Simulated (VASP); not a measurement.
# ZnO5 (P3m1) in VASP: further runs, part 2 of 2

VASP 6.6.1.

### 3 Single point, PBE

This run uses another cell than the first one, of 15.05 Å³/atom.

File INCAR:

```
SYSTEM = ZnO5
ALGO = Normal ; EDIFF = 1E-6
ENCUT = 600 ; GGA = PE
GGA_COMPAT = .FALSE. ; ISIF = 2
ISMEAR = 0 ; LASPH = .TRUE.
LCHARG = .FALSE. ; LREAL = .FALSE.
LWAVE = .FALSE. ; NBANDS = 30
NELM = 120 ; PREC = Accurate
SIGMA = 0.2
```

File KPOINTS:

```
k-points
0
G
  6 6 2
  0 0 0
```

File POSCAR:

```
ZnO5
1.0
    3.3263685076      0.0000000000      0.0000000000
   -1.6631842538      2.8807196299      0.0000000000
    0.0000000000      0.0000000000      9.4260702969
Zn O
1 5
Direct
    0.0000000000      0.0000000000      0.0188407531
    0.6666666667      0.3333333333      0.3161155748
    0.6666666667      0.3333333333      0.4458989515
    0.0000000000      0.0000000000      0.5512035321
    0.0000000000      0.0000000000      0.6808095801
    0.3333333333      0.6666666667      0.0171316084
```

Potentials or basis: VASP PAW PBE potentials, release 64 (Zn, O).

Run with:

```sh
$ cat potpaw_PBE.64/Zn/POTCAR potpaw_PBE.64/O/POTCAR > POTCAR
$ mpirun -np 1 vasp_std > vasp.out
```

OUTCAR:

```text
SYSTEM = ZnO5
   EDIFF = 1E-6
   ENCUT = 600
   GGA = PE
   ISIF = 2
   ISMEAR = 0
   LASPH = .TRUE.
   LREAL = .FALSE.
   NELM = 120
   PREC = Accurate

 ion  position               nearest neighbor table
   1  0.000  0.000  0.019-   6 1.92   6 1.92   6 1.92
   2  0.667  0.333  0.316-   3 1.22
   3  0.667  0.333  0.446-   2 1.22
   4  0.000  0.000  0.551-   5 1.22
   5  0.000  0.000  0.681-   4 1.22
   6  0.333  0.667  0.017-   1 1.92   1 1.92   1 1.92

  LATTYP: Found a hexagonal cell.
 ALAT       =     3.3263685076
 C/A-ratio  =     2.8337420449

  Lattice vectors:

 A1 = (   3.3263685076,   0.0000000000,   0.0000000000)
 A2 = (  -1.6631842538,   2.8807196299,   0.0000000000)
 A3 = (   0.0000000000,   0.0000000000,   9.4260702969)

Analysis of symmetry for initial positions (statically):
=====================================================================
 Subroutine PRICEL returns:
 Original cell was already a primitive cell.

 Routine SETGRP: Setting up the symmetry group for a
 hexagonal supercell.

 Subroutine GETGRP returns: Found  6 space group operations
 (whereof  6 operations were pure point group operations)
 out of a pool of 24 trial point group operations.

The static configuration has the point symmetry C_3v.

Analysis of symmetry for dynamics (positions and initial velocities):
=====================================================================
 Subroutine PRICEL returns:
 Original cell was already a primitive cell.

 Routine SETGRP: Setting up the symmetry group for a
 hexagonal supercell.

 Subroutine GETGRP returns: Found  6 space group operations
 (whereof  6 operations were pure point group operations)
 out of a pool of 24 trial point group operations.

The dynamic configuration has the point symmetry C_3v.

 Subroutine INISYM returns: Found  6 space group operations
 (whereof  6 operations are pure point group operations),
 and found     1 'primitive' translations

----------------------------------------------------------------------------------------

                                     Primitive cell

  volume of cell :      90.3238

  direct lattice vectors                    reciprocal lattice vectors
     3.326368508  0.000000000  0.000000000     0.300628147  0.173567741  0.000000000
    -1.663184254  2.880719630  0.000000000     0.000000000  0.347135483  0.000000000
     0.000000000  0.000000000  9.426070297     0.000000000  0.000000000  0.106088748

  length of vectors
     3.326368508  3.326368508  9.426070297     0.347135483  0.347135483  0.106088748

  position of ions in fractional coordinates (direct lattice)
     0.000000000  0.000000000  0.018840753
     0.666666667  0.333333333  0.316115575
     0.666666667  0.333333333  0.445898951
     0.000000000  0.000000000  0.551203532
     0.000000000  0.000000000  0.680809580
     0.333333333  0.666666667  0.017131608

  ion indices of the primitive-cell ions
   primitive index   ion index
                 1           1
                 2           2
                 3           3
[... 32 lines left out ...]
  0.000000  0.000000  0.000000      1.000000
  0.166667  0.000000  0.000000      6.000000
  0.333333  0.000000  0.000000      6.000000
  0.500000  0.000000  0.000000      3.000000
  0.166667  0.166667  0.000000      6.000000
  0.333333  0.166667  0.000000     12.000000
  0.333333  0.333333  0.000000      2.000000
  0.000000  0.000000  0.500000      1.000000
  0.166667  0.000000  0.500000      6.000000
  0.333333  0.000000  0.500000      6.000000
  0.500000  0.000000  0.500000      3.000000
  0.166667  0.166667  0.500000      6.000000
  0.333333  0.166667  0.500000     12.000000
  0.333333  0.333333  0.500000      2.000000
   k-points           NKPTS =     14   k-points in BZ     NKDIM =     14   number of bands    NBANDS=     30
   number of dos      NEDOS =    301   number of ions     NIONS =      6
   total plane-waves  NPLWV =  62720
   dimension x,y,z NGX =    28 NGY =   28 NGZ =   80
   dimension x,y,z NGXF=    56 NGYF=   56 NGZF=  160
   ions per type =               1   5
   NGX,Y,Z   is equivalent  to a cutoff of  13.99, 13.99, 14.11 a.u.
   NGXF,Y,Z  is equivalent  to a cutoff of  27.99, 27.99, 28.22 a.u.
 SYSTEM =  ZnO5
   PREC   = accura    normal or accurate (medium, high low for compatibility)
   ISTART =      0    job   : 0-new  1-cont  2-samecut
   ICHARG =      2    charge: 1-file 2-atom 10-const
   ISPIN  =      1    spin polarized calculation?
   LNONCOLLINEAR =      F non collinear calculations
   LSORBIT =      F    spin-orbit coupling
   LASPH  =      T    aspherical Exc in radial PAW
   ENCUT  =  600.0 eV  44.10 Ry    6.64 a.u.   6.64  6.64 18.83*2*pi/ulx,y,z
   NELM   =    120;   NELMIN=  2; NELMDL= -5     # of ELM steps
   EDIFF  = 0.1E-05   stopping-criterion for ELM
   LREAL  =      F    real-space projection
   EDIFFG = 0.1E-04   stopping-criterion for IOM
   NSW    =      0    number of steps for IOM
   IBRION =     -1    ionic relax: 0-MD 1-quasi-New 2-CG
   NFREE  =      0    steps in history (QN), initial steepest desc. (CG)
   ISIF   =      2    stress and relaxation
   ISYM   =      2    0-nonsym 1-usesym 2-fastsym
   POTIM  = 0.5000    time-step for ionic-motion
   TEBEG  =    0.0;   TEEND  =   0.0 temperature during run
   PSTRESS=    0.0 pullay stress
   NELECT =      42.0000    total number of electrons
   NUPDOWN=      -1.0000    fix difference up-down
   EMIN   =  10.00;   EMAX   =-10.00  energy-range for DOS
   EFERMI =   0.00;   METHOD = LEGACY
   ISMEAR =     0;   SIGMA  =   0.20  broadening in eV -4-tet -1-fermi 0-gaus
   EFERMI_NEDOS =   21; number of points for ismear=-14 and -15
   IALGO  =     38    algorithm
   IMIX   =      4    mixing-type and parameters
     AMIX     =   0.40;   BMIX     =  1.00
     AMIX_MAG =   1.60;   BMIX_MAG =  1.00
  volume/ion in A,a.u.               =      15.05       101.59
  Fermi-wavevector in a.u.,A,eV,Ry     =   1.268306  2.396750 21.886320  1.608599
  Thomas-Fermi vector in A             =   2.401407
   LORBIT       =      0    0 simple, 1 ext, 2 COOP (PROOUT), +10 PAW based schemes
   GGA     = PE    functional components
   LHFCALC =     F    Hartree Fock is set to
   AEXX    =    0.0000 exact exchange contribution
   IVDW    =     0    specifies the selected vdW correction
   LEPSILON=     F    determine dielectric tensor
   LRPA    =     F    only Hartree local field effects (RPA)
 non-spin polarized calculation
 Gauss-broadening in eV      SIGMA  =   0.20
  energy-cutoff  :      600.00
  volume of cell :       90.32
 maximum number of plane-waves:      3050
 NGX is ok and might be reduce to    28

 number of electron      42.0000003 magnetization

 Free energy of the ion-electron system (eV)
  ---------------------------------------------------
  ext. energy  EPLUGINS =         0.00000000
  ---------------------------------------------------
  free energy    TOTEN  =       -27.18700245 eV

  energy without entropy =      -27.15724472  energy(sigma->0) =      -27.17212358

 E-fermi :  -0.7473     XC(G=0):  -8.4188

 val. band max:       -0.7600322016   @ k =   0.0000   0.0000   0.5000
 cond. band min:      -0.5049924285   @ k =   0.3333   0.1667   0.5000
 fundamental gap:      0.2550397731
 Fermi energy:        -0.7472540570

 k-point     1 :       0.0000    0.0000    0.0000
  band No.  band energies     occupation
      1     -27.6769      2.00000
      2     -27.1345      2.00000
      3     -17.9031      2.00000
      4     -16.0266      2.00000
      5     -14.0285      2.00000
      6      -8.9281      2.00000
[... 451 lines left out ...]
     29       9.6899      0.00000
     30       9.7440      0.00000

------------------------ aborting loop because EDIFF is reached ----------------------------------------

  FORCE on cell =-STRESS in cart. coord.  units (eV):
  Direction    XX          YY          ZZ          XY          YZ          ZX
  --------------------------------------------------------------------------------------
  -------------------------------------------------------------------------------------
  Total       -0.0085687     -0.0085687      2.6723529      0.0000000     -0.0000000      0.0000000
  in kB       -0.1519922     -0.1519922     47.4026217      0.0000000     -0.0000000      0.0000000
  external PRESSURE =      15.6995458 kB  Pullay stress =       0.0000000 kB

 VOLUME and BASIS-vectors are now :
 -----------------------------------------------------------------------------
  energy-cutoff  :      600.00
  volume of cell :       90.32
      direct lattice vectors                 reciprocal lattice vectors
     3.326368508  0.000000000  0.000000000     0.300628147  0.173567741  0.000000000
    -1.663184254  2.880719630  0.000000000     0.000000000  0.347135483  0.000000000
     0.000000000  0.000000000  9.426070297     0.000000000  0.000000000  0.106088748

 POSITION                                       TOTAL-FORCE (eV/Angst)
 -----------------------------------------------------------------------------------
      0.00000      0.00000      0.17759         0.000000     -0.000000      0.005721
      1.66318      0.96024      2.97973         0.000000     -0.000000     -1.070797
      1.66318      0.96024      4.20307         0.000000      0.000000      1.054810
      0.00000      0.00000      5.19568         0.000000     -0.000000     -1.077873
      0.00000      0.00000      6.41736         0.000000     -0.000000      1.090200
     -0.00000      1.92048      0.16148        -0.000000      0.000000     -0.002061
 -----------------------------------------------------------------------------------
    total drift:                                0.000003     -0.000002     -0.000417

  FREE ENERGIE OF THE ION-ELECTRON SYSTEM (eV)
  ---------------------------------------------------
  free  energy   TOTEN  =       -27.1870024458 eV

  energy  without entropy=      -27.1572447175  energy(sigma->0) =      -27.17212358
```

Run time: 58 s. Hardware: 1 thread of Intel Xeon (Emerald Rapids), shared host; peak memory 0.24 GiB.

What came out:

```
Free energy            : -27.1870 eV
Pressure               : 1.6 GPa
Largest force          : 1.090 eV/Å
Band gap on the k mesh : zero (bands 21 and 22 overlap by 0.02 eV)
```

Forces on the atoms (eV/Å):
```
Zn   0.000  0.000  0.006
O    0.000  0.000 -1.071
O    0.000  0.000  1.055
O    0.000  0.000 -1.078
O    0.000  0.000  1.090
O    0.000  0.000 -0.002
```

Stress tensor (GPa, compression positive):
```
-0.02  0.00  0.00
 0.00 -0.02  0.00
 0.00  0.00  4.74
```

Caveat: the k points lie up to 0.36 Å⁻¹ apart; the standard files for N, O and F lose accuracy on very short bonds; semilocal functionals underestimate gaps, and a narrow one can read as zero; forces of over 1 eV/Å act on the atoms, so gaps and moduli don't describe the material at rest.

The gap in the log of VASP goes by the Fermi energy; the results here count the filled bands.